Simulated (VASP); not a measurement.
# NiGe3O4 (I-43m) in VASP: relaxation of cell and atoms with PBE

Aim: the relaxation of cell and atoms of NiGe3O4 with PBE.

All numbers are computed with VASP 6.6.1; they aren't measurements. Logs are shortened: lines on timing, memory, paths and dates and some standing lists are left out, and cuts for length are marked.

## (1) The cell of the first run

The structure is cubic, space group I-43m (No. 217). The conventional cell has a = 6.051 Å, b = 6.051 Å, c = 6.051 Å, α = 90.00°, β = 90.00°, γ = 90.00°. Within 2.6 Å of Ni (site symmetry -43m) lie 4 O at 1.93 Å. Ge (site symmetry -42m) has 8 O at 2.48 to 2.93 Å and 2 Ni at 3.03 Å and 4 Ge at 3.03 Å within 3.3 Å. O (site symmetry 3m) has 1 Ni at 1.93 Å and 3 Ge at 2.48 Å within 2.6 Å.

The cell was generated, and may not be a known phase.

## (2) Relaxation of cell and atoms, PBE, collinear spin, ferromagnetic start

File INCAR:

```
SYSTEM = NiGe3O4
ALGO = Normal
EDIFF = 1E-7
EDIFFG = -0.08
ENCUT = 600
GGA = PE
GGA_COMPAT = .False.
IBRION = 2
ISIF = 3
ISMEAR = 0
ISPIN = 2
LASPH = .True.
LCHARG = .False.
LMAXMIX = 4
LORBIT = 11
LREAL = .False.
LWAVE = .False.
MAGMOM = 2 0 0 0 0 0 0 0
NELM = 200
NELMIN = 4
NSW = 36
PREC = Accurate
SIGMA = 0.15
```

File KPOINTS:

```
k-points
0
Gamma
  3 3 3
  0 0 0
```

File POSCAR:

```
NiGe3O4
1.0
   -3.0256005000      3.0256005000      3.0256005000
    3.0256005000     -3.0256005000      3.0256005000
    3.0256005000      3.0256005000     -3.0256005000
Ni Ge O
1 3 4
Direct
    0.0000000000      0.0000000000      0.0000000000
    0.0000000000      0.5000000000      0.5000000000
    0.5000000000      0.0000000000      0.5000000000
    0.5000000000      0.5000000000      0.0000000000
    0.3677031000      0.3677031000      0.3677031000
    0.0000000000      0.0000000000      0.6322969000
    0.0000000000      0.6322969000      0.0000000000
    0.6322969000      0.0000000000      0.0000000000
```

Potentials or basis: VASP PAW PBE potentials, release 64 (Ni, Ge_d, O).

Launch:

```
> cat potpaw_PBE.64/Ni/POTCAR potpaw_PBE.64/Ge_d/POTCAR potpaw_PBE.64/O/POTCAR > POTCAR
> mpirun -np 1 vasp_std > vasp.out
```

OUTCAR:

```text
SYSTEM = NiGe3O4
   EDIFF = 1E-7
   EDIFFG = -0.08
   ENCUT = 600
   GGA = PE
   IBRION = 2
   ISIF = 3
   ISMEAR = 0
   ISPIN = 2
   LASPH = .True.
   LORBIT = 11
   LREAL = .False.
   NELM = 200
   NELMIN = 4
   NSW = 36
   PREC = Accurate

 ion  position               nearest neighbor table
   1  0.000  0.000  0.000-   5 1.93   6 1.93   7 1.93   8 1.93
   2  0.000  0.500  0.500-
   3  0.500  0.000  0.500-
   4  0.500  0.500  0.000-
   5  0.368  0.368  0.368-   1 1.93
   6  0.000  0.000  0.632-   1 1.93
   7  0.000  0.632  0.000-   1 1.93
   8  0.632  0.000  0.000-   1 1.93

  LATTYP: Found a body centered cubic cell.
 ALAT       =     6.0512010000

  Lattice vectors:

 A1 = (  -3.0256005000,   3.0256005000,   3.0256005000)
 A2 = (   3.0256005000,  -3.0256005000,   3.0256005000)
 A3 = (   3.0256005000,   3.0256005000,  -3.0256005000)

Analysis of symmetry for initial positions (statically):
=====================================================================
 Subroutine PRICEL returns:
 Original cell was already a primitive cell.

 Routine SETGRP: Setting up the symmetry group for a
 body centered cubic supercell.

 Subroutine GETGRP returns: Found 24 space group operations
 (whereof 24 operations were pure point group operations)
 out of a pool of 48 trial point group operations.

The static configuration has the point symmetry T_d .

Analysis of symmetry for dynamics (positions and initial velocities):
=====================================================================
 Subroutine PRICEL returns:
 Original cell was already a primitive cell.

 Routine SETGRP: Setting up the symmetry group for a
 body centered cubic supercell.

 Subroutine GETGRP returns: Found 24 space group operations
 (whereof 24 operations were pure point group operations)
 out of a pool of 48 trial point group operations.

The dynamic configuration has the point symmetry T_d .

Analysis of structural, dynamic, and magnetic symmetry:
=====================================================================
 Subroutine PRICEL returns:
 Original cell was already a primitive cell.

 Routine SETGRP: Setting up the symmetry group for a
[... 114 lines left out ...]
   IALGO  =     38    algorithm
   IMIX   =      4    mixing-type and parameters
     AMIX     =   0.40;   BMIX     =  1.00
     AMIX_MAG =   1.60;   BMIX_MAG =  1.00
  volume/ion in A,a.u.               =      13.85        93.45
  Fermi-wavevector in a.u.,A,eV,Ry     =   1.443825  2.728433 28.363107  2.084630
  Thomas-Fermi vector in A             =   2.562189
   LORBIT       =     11    0 simple, 1 ext, 2 COOP (PROOUT), +10 PAW based schemes
   GGA     = PE    functional components
   LHFCALC =     F    Hartree Fock is set to
   AEXX    =    0.0000 exact exchange contribution
   IVDW    =     0    specifies the selected vdW correction
   LEPSILON=     F    determine dielectric tensor
   LRPA    =     F    only Hartree local field effects (RPA)
 conjugate gradient relaxation of ions
 spin polarized calculation
 Gauss-broadening in eV      SIGMA  =   0.15
  energy-cutoff  :      600.00
  volume of cell :      110.79
 maximum number of plane-waves:      3781
 NGX is ok and might be reduce to    42

--------------------------------------- Ionic step        1  -------------------------------------------

 number of electron      76.0000035 magnetization       2.5421506

 Free energy of the ion-electron system (eV)
  ---------------------------------------------------
  ext. energy  EPLUGINS =         0.00000000
  ---------------------------------------------------
  free energy    TOTEN  =       -41.28608506 eV

  energy without entropy =      -41.21636963  energy(sigma->0) =      -41.25122734

------------------------ aborting loop because EDIFF is reached ----------------------------------------

  FORCE on cell =-STRESS in cart. coord.  units (eV):
  Direction    XX          YY          ZZ          XY          YZ          ZX
  --------------------------------------------------------------------------------------
  -------------------------------------------------------------------------------------
  Total       -5.2256894     -5.2256894     -5.2256894     -0.0000000      0.0000000      0.0000000
  in kB      -75.5717418    -75.5717418    -75.5717418     -0.0000000      0.0000000      0.0000000
  external PRESSURE =     -75.5717418 kB  Pullay stress =       0.0000000 kB
[... 281 lines left out ...]
--------------------------------------- Ionic step        8  -------------------------------------------

 number of electron      76.0000021 magnetization       2.0706991

 Free energy of the ion-electron system (eV)
  ---------------------------------------------------
  ext. energy  EPLUGINS =         0.00000000
  ---------------------------------------------------
  free energy    TOTEN  =       -41.65075978 eV

  energy without entropy =      -41.61202368  energy(sigma->0) =      -41.63139173

 E-fermi :   6.2398     XC(G=0): -11.6461

 val. band max:        6.1305273103   @ k =  -0.3333   0.3333   0.3333
 cond. band min:       6.2953762341   @ k =   0.3333   0.0000   0.0000
 fundamental gap:      0.1648489237
 Fermi energy:         6.2397954116

 spin component 1

 k-point     1 :       0.0000    0.0000    0.0000
  band No.  band energies     occupation
      1     -18.9899      1.00000
      2     -18.9899      1.00000
      3     -18.9464      1.00000
      4     -18.9464      1.00000
      5     -18.9464      1.00000
      6     -18.9312      1.00000
[... 185 lines left out ...]
     45      10.0105      0.00000
     46      11.0684      0.00000
 Fermi energy:         6.2397954116

 spin component 2

 k-point     1 :       0.0000    0.0000    0.0000
  band No.  band energies     occupation
      1     -18.9919      1.00000
      2     -18.9919      1.00000
      3     -18.9470      1.00000
      4     -18.9470      1.00000
      5     -18.9470      1.00000
      6     -18.9326      1.00000
[... 220 lines left out ...]
  FREE ENERGIE OF THE ION-ELECTRON SYSTEM (eV)
  ---------------------------------------------------
  free  energy   TOTEN  =       -41.6507597812 eV

  energy  without entropy=      -41.6120236807  energy(sigma->0) =      -41.63139173

 reached required accuracy - stopping structural energy minimisation

 total charge

# of ion       s       p       d       tot
------------------------------------------
    1        0.390   0.475   8.234   9.099
    2        1.390   0.573  10.047  12.010
    3        1.390   0.573  10.047  12.010
    4        1.390   0.573  10.047  12.010
    5        1.585   3.301   0.000   4.887
    6        1.585   3.301   0.000   4.887
    7        1.585   3.301   0.000   4.887
    8        1.585   3.301   0.000   4.887
--------------------------------------------------
tot         10.901  15.400  38.374  64.675

 magnetization (x)

# of ion       s       p       d       tot
------------------------------------------
    1       -0.000   0.035   1.414   1.449
    2        0.005  -0.015  -0.000  -0.011
    3        0.005  -0.015  -0.000  -0.011
    4        0.005  -0.015  -0.000  -0.011
    5        0.003   0.139   0.000   0.142
    6        0.003   0.139   0.000   0.142
    7        0.003   0.139   0.000   0.142
    8        0.003   0.139   0.000   0.142
--------------------------------------------------
tot          0.025   0.545   1.413   1.983
```

OSZICAR:

```text
N       E                     dE             d eps       ncg     rms          rms(c)
DAV:   1     0.105454738095E+04    0.10545E+04   -0.37859E+04   926   0.431E+03
DAV:   2     0.193875100235E+03   -0.86067E+03   -0.82138E+03   744   0.116E+03
[... 116 lines left out ...]
DAV:   7    -0.416508381272E+02    0.18038E-03   -0.17989E-03  1008   0.382E-01    0.117E-01
DAV:   8    -0.416507689605E+02    0.69167E-04   -0.37828E-04   996   0.283E-01    0.482E-02
DAV:   9    -0.416507589257E+02    0.10035E-04   -0.14018E-04   880   0.878E-02    0.148E-02
DAV:  10    -0.416507597486E+02   -0.82295E-06   -0.15290E-05   892   0.326E-02    0.118E-02
DAV:  11    -0.416507598610E+02   -0.11238E-06   -0.97063E-07   862   0.105E-02    0.507E-03
DAV:  12    -0.416507597812E+02    0.79814E-07   -0.24609E-07   572   0.460E-03
   8 F= -.41650760E+02 E0= -.41631392E+02  d E =-.729060E-02  mag=     2.0707
```

CONTCAR:

```text
NiGe3O4
   1.00000000000000
    -2.8958294092939463    2.8958294092939463    2.8958294092939463
     2.8958294092939463   -2.8958294092939463    2.8958294092939463
     2.8958294092939463    2.8958294092939463   -2.8958294092939463
  Ni              Ge              O
     1     3     4
Direct
     1.0000000000000000    0.0000000000000000    0.0000000000000000
     1.0000000000000000    0.5000000000000000    0.5000000000000000
     0.5000000000000000    0.0000000000000000    0.5000000000000000
     0.5000000000000000    0.5000000000000000    0.0000000000000000
     0.3940867880251879    0.3940867880251879    0.3940867880251879
     0.0000000000000000    0.0000000000000000    0.6059132119748122
     0.0000000000000000    0.6059132119748122    0.0000000000000000
     0.6059132119748122    0.0000000000000000    0.0000000000000000

  0.00000000E+00  0.00000000E+00  0.00000000E+00
  0.00000000E+00  0.00000000E+00  0.00000000E+00
  0.00000000E+00  0.00000000E+00  0.00000000E+00
  0.00000000E+00  0.00000000E+00  0.00000000E+00
  0.00000000E+00  0.00000000E+00  0.00000000E+00
  0.00000000E+00  0.00000000E+00  0.00000000E+00
  0.00000000E+00  0.00000000E+00  0.00000000E+00
  0.00000000E+00  0.00000000E+00  0.00000000E+00
```

Run time: 13 min. Hardware: 1 thread of Oxide Virtual Turin-like, shared host; peak memory 0.31 GiB.

Results:

* Free energy: -41.6508 eV
* Relaxed volume: 12.14 Å³/atom
* Relaxed cell: a = 5.016 Å, b = 5.016 Å, c = 5.016 Å, α = 109.47°, β = 109.47°, γ = 109.47°
* Space group after relaxing (to 0.1 Å): I-43m (No. 217)
* Energy gained by relaxing: 45.6 meV/atom
* Ionic steps: 8
* Pressure after relaxing: 0.0 GPa
* Largest force after relaxing: 0.006 eV/Å
* Net moment: 2.07 μB per cell
* Site moments: Ni +1.45; Ge -0.01; O +0.14 μB
* Valence electrons inside the program's atomic spheres: Ni 9.10; Ge 12.01; O 4.89

Forces in eV/Å, atoms in the order of the input:
```
Ni   0.000  0.000  0.000
Ge   0.000  0.000  0.000
Ge   0.000  0.000  0.000
Ge   0.000  0.000  0.000
O   -0.003 -0.003 -0.003
O    0.003  0.003 -0.003
O    0.003 -0.003  0.003
O   -0.003  0.003  0.003
```

Step by step:
```
step  energy change (eV)  largest force (eV/Å)  pressure (GPa)  volume (Å³)
   1              0.0000                0.0854           -7.56       110.79
   2             -0.1893                0.7661            2.28       100.64
   3             -0.2048                0.5674           -0.13       102.68
   4             -0.2587                0.4678           -0.14       101.34
   5             -0.3523                0.2029            1.01        97.39
   6             -0.3574                0.1070            1.66        96.03
   7             -0.3507                0.1505           -2.20        98.69
   8             -0.3647                0.0055           -0.02        97.14
```

Final structure:
```yaml
crystal:
  lattice:
    - [-2.89583, 2.89583, 2.89583]
    - [2.89583, -2.89583, 2.89583]
    - [2.89583, 2.89583, -2.89583]
  atoms:
    - { symbol: Ni, position: [0.00000, 0.00000, 0.00000] }
    - { symbol: Ge, position: [0.00000, 0.50000, 0.50000] }
    - { symbol: Ge, position: [0.50000, 0.00000, 0.50000] }
    - { symbol: Ge, position: [0.50000, 0.50000, 0.00000] }
    - { symbol: O, position: [0.39409, 0.39409, 0.39409] }
    - { symbol: O, position: [0.00000, 0.00000, 0.60591] }
    - { symbol: O, position: [0.00000, 0.60591, 0.00000] }
    - { symbol: O, position: [0.60591, 0.00000, 0.00000] }
```

Caveat: the k points lie up to 0.51 Å⁻¹ apart in the final cell; a cell with one magnetic atom can't hold antiferromagnetic order, which such compounds often take; semilocal functionals often make such compounds metallic where correlation or magnetic order opens a gap, which also shifts bond lengths.
